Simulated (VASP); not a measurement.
# ZnO (P6_3mc) in VASP: single point with PBE

Aim: the single point of ZnO with PBE.

Program: VASP 6.6.1. These are calculated values, not measurements. Logs are shortened: lines on timing, memory, paths and dates and some standing lists are left out, and cuts for length are marked.

## 1. The cell of the first run

The structure is hexagonal, space group P6_3mc (No. 186). The conventional cell has a = 3.279 Å, b = 3.279 Å, c = 5.293 Å, α = 90.00°, β = 90.00°, γ = 120.00°. Within 2.6 Å of Zn (site symmetry 3m) lie 4 O at 2.00 to 2.01 Å. Zn (site symmetry 3m) has 4 O at 2.00 to 2.01 Å within 2.6 Å. Within 2.6 Å of O (site symmetry 3m) lie 4 Zn at 2.00 to 2.01 Å. O (site symmetry 3m) has 4 Zn at 2.00 to 2.01 Å within 2.6 Å.

## 2. Single point, PBE

INCAR reads:

```
SYSTEM = ZnO
PREC = Accurate ; ENCUT = 520
EDIFF = 1E-6 ; ISMEAR = 0
SIGMA = 0.01 ; LREAL = Auto
LASPH = .TRUE. ; NELM = 100
ALGO = Normal ; ISIF = 2
LWAVE = .FALSE. ; LCHARG = .FALSE.
GGA = PE ; NBANDS = 186
```

KPOINTS reads:

```
regular mesh
0
G
  3 3 3
  0 0 0
```

POSCAR reads:

```
ZnO
1.0
    4.9190860360     -2.8400356471      5.2932331946
    0.0000000000      5.6800712941      5.2932331946
   -4.9190860360     -2.8400356471      5.2932331946
Zn O
18 18
Direct
    0.6113125832      0.2779792499      0.6113125832
    0.2779792499      0.6113125832      0.6113125832
    0.9446459165      0.2779792499      0.2779792499
    0.2779792499      0.2779792499      0.9446459165
    0.6113125832      0.6113125832      0.2779792499
    0.9446459165      0.9446459165      0.6113125832
    0.2779792499      0.9446459165      0.2779792499
    0.9446459165      0.6113125832      0.9446459165
    0.6113125832      0.9446459165      0.9446459165
    0.2224236943      0.2224236943      0.5557570277
    0.8890903610      0.5557570277      0.5557570277
    0.5557570277      0.2224236943      0.2224236943
    0.8890903610      0.2224236943      0.8890903610
    0.2224236943      0.5557570277      0.2224236943
    0.5557570277      0.8890903610      0.5557570277
    0.8890903610      0.8890903610      0.2224236943
    0.5557570277      0.5557570277      0.8890903610
    0.2224236943      0.8890903610      0.8890903610
    0.7376796390      0.4043463057      0.7376796390
    0.4043463057      0.7376796390      0.7376796390
    0.0710129723      0.4043463057      0.4043463057
    0.4043463057      0.4043463057      0.0710129723
    0.7376796390      0.7376796390      0.4043463057
    0.0710129723      0.0710129723      0.7376796390
    0.4043463057      0.0710129723      0.4043463057
    0.0710129723      0.7376796390      0.0710129723
    0.7376796390      0.0710129723      0.0710129723
    0.3487907501      0.3487907501      0.6821240835
    0.0154574168      0.6821240835      0.6821240835
    0.6821240835      0.3487907501      0.3487907501
    0.0154574168      0.3487907501      0.0154574168
    0.3487907501      0.6821240835      0.3487907501
    0.6821240835      0.0154574168      0.6821240835
    0.0154574168      0.0154574168      0.3487907501
    0.6821240835      0.6821240835      0.0154574168
    0.3487907501      0.0154574168      0.0154574168
```

Potentials or basis: VASP PAW PBE potentials, release 64 (Zn, O).

Launch:

```console
cat potpaw_PBE.64/Zn/POTCAR potpaw_PBE.64/O/POTCAR > POTCAR
mpirun -np 1 vasp_std > vasp.out
```

OUTCAR:

```text
SYSTEM = ZnO
   PREC = Accurate
   ENCUT = 520
   EDIFF = 1E-6
   ISMEAR = 0
   LREAL = Auto
   LASPH = .TRUE.
   NELM = 100
   ISIF = 2
   GGA = PE

 ion  position               nearest neighbor table
   1  0.611  0.278  0.611-  28 2.00  30 2.00  33 2.00  19 2.01
   2  0.278  0.611  0.611-  32 2.00  28 2.00  29 2.00  20 2.01
   3  0.945  0.278  0.278-  30 2.00  31 2.00  34 2.00  21 2.01
   4  0.278  0.278  0.945-  28 2.00  31 2.00  36 2.00  22 2.01
   5  0.611  0.611  0.278-  32 2.00  30 2.00  35 2.00  23 2.01
   6  0.945  0.945  0.611-  33 2.00  29 2.00  34 2.00  24 2.01
[... 28 lines left out ...]
  35  0.682  0.682  0.015-   8 2.00   9 2.00   5 2.00  17 2.01
  36  0.349  0.015  0.015-   7 2.00   4 2.00   9 2.00  18 2.01

  LATTYP: Found a trigonal (rhomboedric) cell.
 ALAT       =     7.7641179511
 COS(alpha) =     0.1971866537

  Lattice vectors:

 A1 = (   4.9190860360,  -2.8400356471,   5.2932331946)
 A2 = (   0.0000000000,   5.6800712941,   5.2932331946)
 A3 = (  -4.9190860360,  -2.8400356471,   5.2932331946)

Analysis of symmetry for initial positions (statically):
=====================================================================
 Subroutine PRICEL returns following result:

  LATTYP: Found a hexagonal cell.
 ALAT       =     3.2793906903
 C/A-ratio  =     1.6140904498

  Lattice vectors:

 A1 = (  -3.2793906903,   0.0000000000,   0.0000000000)
 A2 = (   1.6396953452,  -2.8400356468,   0.0000000000)
 A3 = (  -0.0000000005,  -0.0000000003,   5.2932331946)

   9 primitive cells build up your supercell.

 Routine SETGRP: Setting up the symmetry group for a
 trigonal (rhombohedral) supercell.

 Subroutine GETGRP returns: Found  6 space group operations
 (whereof  6 operations were pure point group operations)
 out of a pool of 12 trial point group operations.

The static configuration has the point symmetry C_3v.

Analysis of symmetry for dynamics (positions and initial velocities):
=====================================================================
 Subroutine PRICEL returns following result:

  LATTYP: Found a hexagonal cell.
 ALAT       =     3.2793906903
 C/A-ratio  =     1.6140904498

  Lattice vectors:

 A1 = (  -3.2793906903,   0.0000000000,   0.0000000000)
 A2 = (   1.6396953452,  -2.8400356468,   0.0000000000)
 A3 = (  -0.0000000005,  -0.0000000003,   5.2932331946)

   9 primitive cells build up your supercell.

 Routine SETGRP: Setting up the symmetry group for a
 trigonal (rhombohedral) supercell.

 Subroutine GETGRP returns: Found  6 space group operations
 (whereof  6 operations were pure point group operations)
 out of a pool of 12 trial point group operations.

The dynamic configuration has the point symmetry C_3v.

 Subroutine INISYM returns: Found  6 space group operations
 (whereof  6 operations are pure point group operations),
 and found     9 'primitive' translations

----------------------------------------------------------------------------------------

                                     Primitive cell

  volume of cell :      49.2990

  direct lattice vectors                    reciprocal lattice vectors
    -3.279390690  0.000000000  0.000000000    -0.304934695 -0.176054128 -0.000000000
     1.639695345 -2.840035647  0.000000000     0.000000000 -0.352108257 -0.000000000
    -0.000000000 -0.000000000  5.293233195     0.000000000  0.000000000  0.188920451

  length of vectors
     3.279390690  3.279390690  5.293233195     0.352108257  0.352108257  0.188920451

  position of ions in fractional coordinates (direct lattice)
     0.333333333  0.666666667  0.500604416
     0.666666666  0.333333333  0.000604416
     0.333333333  0.666666666  0.879705584
     0.666666667  0.333333333  0.379705584

  ion indices of the primitive-cell ions
   primitive index   ion index
                 1           1
                 2          15
                 3          19
                 4          28

----------------------------------------------------------------------------------------

 KPOINTS: regular mesh

Automatic generation of k-mesh.
 Grid dimensions read from file:
 generate k-points for:    3    3    3

 Generating k-lattice:

  Cartesian coordinates                     Fractional coordinates (reciprocal lattice)
     0.033881633 -0.019561570  0.020991161     0.333333333  0.000000000  0.000000000
     0.000000000  0.039123140  0.020991161     0.000000000  0.333333333  0.000000000
    -0.033881633 -0.019561570  0.020991161     0.000000000  0.000000000  0.333333333

  Length of vectors
     0.044398749  0.044398749  0.044398749

  Shift w.r.t. Gamma in fractional coordinates (k-lattice)
     0.000000000  0.000000000  0.000000000

 Subroutine IBZKPT returns following result:
 ===========================================

 Found      6 irreducible k-points:

 Following reciprocal coordinates:
            Coordinates               Weight
  0.000000  0.000000  0.000000      1.000000
  0.333333  0.000000  0.000000      6.000000
  0.333333  0.333333 -0.000000      6.000000
 -0.333333  0.333333  0.000000      6.000000
  0.333333  0.333333  0.333333      2.000000
 -0.333333  0.333333  0.333333      6.000000
   k-points           NKPTS =      6   k-points in BZ     NKDIM =      6   number of bands    NBANDS=    186
   number of dos      NEDOS =    301   number of ions     NIONS =     36
   total plane-waves  NPLWV = 216000
   dimension x,y,z NGX =    60 NGY =   60 NGZ =   60
   dimension x,y,z NGXF=   120 NGYF=  120 NGZF=  120
   ions per type =              18  18
   NGX,Y,Z   is equivalent  to a cutoff of  12.85, 12.85, 12.85 a.u.
   NGXF,Y,Z  is equivalent  to a cutoff of  25.69, 25.69, 25.69 a.u.
 SYSTEM =  ZnO
   PREC   = accura    normal or accurate (medium, high low for compatibility)
   ISTART =      0    job   : 0-new  1-cont  2-samecut
   ICHARG =      2    charge: 1-file 2-atom 10-const
   ISPIN  =      1    spin polarized calculation?
   LNONCOLLINEAR =      F non collinear calculations
   LSORBIT =      F    spin-orbit coupling
   LASPH  =      T    aspherical Exc in radial PAW
   ENCUT  =  520.0 eV  38.22 Ry    6.18 a.u.  14.44 14.44 14.44*2*pi/ulx,y,z
   NELM   =    100;   NELMIN=  2; NELMDL= -5     # of ELM steps
   EDIFF  = 0.1E-05   stopping-criterion for ELM
   LREAL  =      T    real-space projection
   EDIFFG = 0.1E-04   stopping-criterion for IOM
   NSW    =      0    number of steps for IOM
   IBRION =     -1    ionic relax: 0-MD 1-quasi-New 2-CG
   NFREE  =      0    steps in history (QN), initial steepest desc. (CG)
   ISIF   =      2    stress and relaxation
   ISYM   =      2    0-nonsym 1-usesym 2-fastsym
   POTIM  = 0.5000    time-step for ionic-motion
   TEBEG  =    0.0;   TEEND  =   0.0 temperature during run
   PSTRESS=    0.0 pullay stress
   NELECT =     324.0000    total number of electrons
   NUPDOWN=      -1.0000    fix difference up-down
   EMIN   =  10.00;   EMAX   =-10.00  energy-range for DOS
   EFERMI =   0.00;   METHOD = LEGACY
   ISMEAR =     0;   SIGMA  =   0.01  broadening in eV -4-tet -1-fermi 0-gaus
   EFERMI_NEDOS =   21; number of points for ismear=-14 and -15
   IALGO  =     38    algorithm
   IMIX   =      4    mixing-type and parameters
     AMIX     =   0.40;   BMIX     =  1.00
     AMIX_MAG =   1.60;   BMIX_MAG =  1.00
  volume/ion in A,a.u.               =      12.32        83.17
  Fermi-wavevector in a.u.,A,eV,Ry     =   1.474222  2.785876 29.569973  2.173332
  Thomas-Fermi vector in A             =   2.589020
   LORBIT       =      0    0 simple, 1 ext, 2 COOP (PROOUT), +10 PAW based schemes
   GGA     = PE    functional components
   LHFCALC =     F    Hartree Fock is set to
   AEXX    =    0.0000 exact exchange contribution
   IVDW    =     0    specifies the selected vdW correction
   LEPSILON=     F    determine dielectric tensor
   LRPA    =     F    only Hartree local field effects (RPA)
 non-spin polarized calculation
 Gauss-broadening in eV      SIGMA  =   0.01
  energy-cutoff  :      520.00
  volume of cell :      443.69
 maximum number of plane-waves:     11959
 NGX is ok and might be reduce to    60
   NGX = 29   NGY = 29   NGZ = 29

 number of electron     323.9999861 magnetization

 Free energy of the ion-electron system (eV)
  ---------------------------------------------------
  ext. energy  EPLUGINS =         0.00000000
  ---------------------------------------------------
  free energy    TOTEN  =      -160.75678481 eV

  energy without entropy =     -160.75678481  energy(sigma->0) =     -160.75678481

 E-fermi :   1.0004     XC(G=0): -10.7256

 val. band max:        0.8960429981   @ k =   0.0000   0.0000   0.0000
 cond. band min:       1.6238225725   @ k =   0.0000   0.0000   0.0000
 fundamental gap:      0.7277795745
 Fermi energy:         1.0003789035

 k-point     1 :       0.0000    0.0000    0.0000
  band No.  band energies     occupation
      1     -16.9230      2.00000
      2     -16.3819      2.00000
      3     -16.3819      2.00000
      4     -16.3819      2.00000
      5     -16.3819      2.00000
      6     -16.3819      2.00000
[... 166 lines left out ...]
    173       6.9127      0.00000
    174       6.9127      0.00000

 k-point     2 :       0.3333    0.0000    0.0000
  band No.  band energies     occupation
      1     -16.8418      2.00000
      2     -16.6310      2.00000
      3     -16.3711      2.00000
      4     -16.3711      2.00000
      5     -16.3238      2.00000
      6     -16.3238      2.00000
[... 166 lines left out ...]
    173       6.6658      0.00000
    174       6.8849      0.00000

 k-point     3 :       0.3333    0.3333   -0.0000
  band No.  band energies     occupation
      1     -16.7888      2.00000
      2     -16.5401      2.00000
      3     -16.5401      2.00000
      4     -16.4746      2.00000
      5     -16.3822      2.00000
      6     -16.3057      2.00000
[... 166 lines left out ...]
    173       6.8307      0.00000
    174       7.2311      0.00000

 k-point     4 :      -0.3333    0.3333    0.0000
  band No.  band energies     occupation
      1     -16.7446      2.00000
      2     -16.6061      2.00000
      3     -16.6061      2.00000
      4     -16.3771      2.00000
      5     -16.3237      2.00000
      6     -16.3237      2.00000
[... 166 lines left out ...]
    173       6.8392      0.00000
    174       7.2437      0.00000

 k-point     5 :       0.3333    0.3333    0.3333
  band No.  band energies     occupation
      1     -16.7624      2.00000
      2     -16.4798      2.00000
      3     -16.4798      2.00000
      4     -16.4798      2.00000
      5     -16.4288      2.00000
      6     -16.3819      2.00000
[... 166 lines left out ...]
    173       6.9127      0.00000
    174       8.2604      0.00000

 k-point     6 :      -0.3333    0.3333    0.3333
  band No.  band energies     occupation
      1     -16.6765      2.00000
      2     -16.6053      2.00000
      3     -16.5017      2.00000
      4     -16.5017      2.00000
      5     -16.4954      2.00000
      6     -16.3498      2.00000
[... 166 lines left out ...]
    173       7.4382      0.00000
    174       7.4599      0.00000
 [bands above 174 left out]

------------------------ aborting loop because EDIFF is reached ----------------------------------------

  FORCE on cell =-STRESS in cart. coord.  units (eV):
  Direction    XX          YY          ZZ          XY          YZ          ZX
  --------------------------------------------------------------------------------------
  -------------------------------------------------------------------------------------
  Total        2.5779935      2.5779935      2.5511284     -0.0000000     -0.0000000     -0.0000000
  in kB        9.3091903      9.3091903      9.2121799     -0.0000000     -0.0000000     -0.0000000
  external PRESSURE =       9.2768535 kB  Pullay stress =       0.0000000 kB

 VOLUME and BASIS-vectors are now :
 -----------------------------------------------------------------------------
  energy-cutoff  :      520.00
  volume of cell :      443.69
      direct lattice vectors                 reciprocal lattice vectors
     4.919086036 -2.840035647  5.293233195     0.101644898 -0.058684709  0.062973484
     0.000000000  5.680071294  5.293233195     0.000000000  0.117369419  0.062973484
    -4.919086036 -2.840035647  5.293233195    -0.101644898 -0.058684709  0.062973484

 POSITION                                       TOTAL-FORCE (eV/Angst)
 -----------------------------------------------------------------------------------
      0.00000     -1.89336      7.94305         0.000000      0.000000     -0.001045
     -1.63970      0.94668      7.94305         0.000000      0.000000     -0.001045
      3.27939     -1.89336      7.94305         0.000000      0.000000     -0.001045
     -3.27939     -1.89336      7.94305         0.000000      0.000000     -0.001045
      1.63970      0.94668      7.94305         0.000000      0.000000     -0.001045
      1.63970      0.94668     13.23628         0.000000      0.000000     -0.001045
[... 28 lines left out ...]
      3.27939      1.89336      7.30310         0.000000     -0.000000      0.002466
      1.63970     -0.94668      2.00987         0.000000     -0.000000      0.002466
 -----------------------------------------------------------------------------------
    total drift:                               -0.000006     -0.000003      0.065338

  FREE ENERGIE OF THE ION-ELECTRON SYSTEM (eV)
  ---------------------------------------------------
  free  energy   TOTEN  =      -160.7567848128 eV

  energy  without entropy=     -160.7567848128  energy(sigma->0) =     -160.75678481
```

It took 15 min on 1 thread of AMD EPYC 7R13 (Zen 3), shared host; peak memory 0.64 GiB.

Results:

```
Free energy            : -160.7568 eV
Pressure               : 0.9 GPa
Band gap on the k mesh : 0.73 eV
```

Forces in eV/Å, atoms in the order of the input:
```
Zn   0.000  0.000 -0.001
Zn   0.000  0.000 -0.001
Zn   0.000  0.000 -0.001
Zn   0.000  0.000 -0.001
Zn   0.000  0.000 -0.001
Zn   0.000  0.000 -0.001
Zn   0.000  0.000 -0.001
Zn   0.000  0.000 -0.001
Zn   0.000  0.000 -0.001
Zn   0.000  0.000  0.001
Zn   0.000  0.000  0.001
Zn   0.000  0.000  0.001
Zn   0.000  0.000  0.001
Zn   0.000  0.000  0.001
Zn   0.000  0.000  0.001
Zn   0.000  0.000  0.001
Zn   0.000  0.000  0.001
Zn   0.000  0.000  0.001
O    0.000  0.000 -0.002
O    0.000  0.000 -0.002
O    0.000  0.000 -0.002
O    0.000  0.000 -0.002
O    0.000  0.000 -0.002
O    0.000  0.000 -0.002
O    0.000  0.000 -0.002
O    0.000  0.000 -0.002
O    0.000  0.000 -0.002
O    0.000  0.000  0.002
O    0.000  0.000  0.002
O    0.000  0.000  0.002
O    0.000  0.000  0.002
O    0.000  0.000  0.002
O    0.000  0.000  0.002
O    0.000  0.000  0.002
O    0.000  0.000  0.002
O    0.000  0.000  0.002
```

Levels at points of the mesh, in eV from the valence-band top:
| k point | band 159 | band 160 | band 161 | band 162 | band 163 | band 164 | band 165 | band 166 |
| --- | --- | --- | --- | --- | --- | --- | --- | --- |
| (0.00, 0.00, 0.00) | -0.75 | -0.08 | 0.00 | 0.00 | 0.73 | 4.55 | 4.55 | 4.55 |
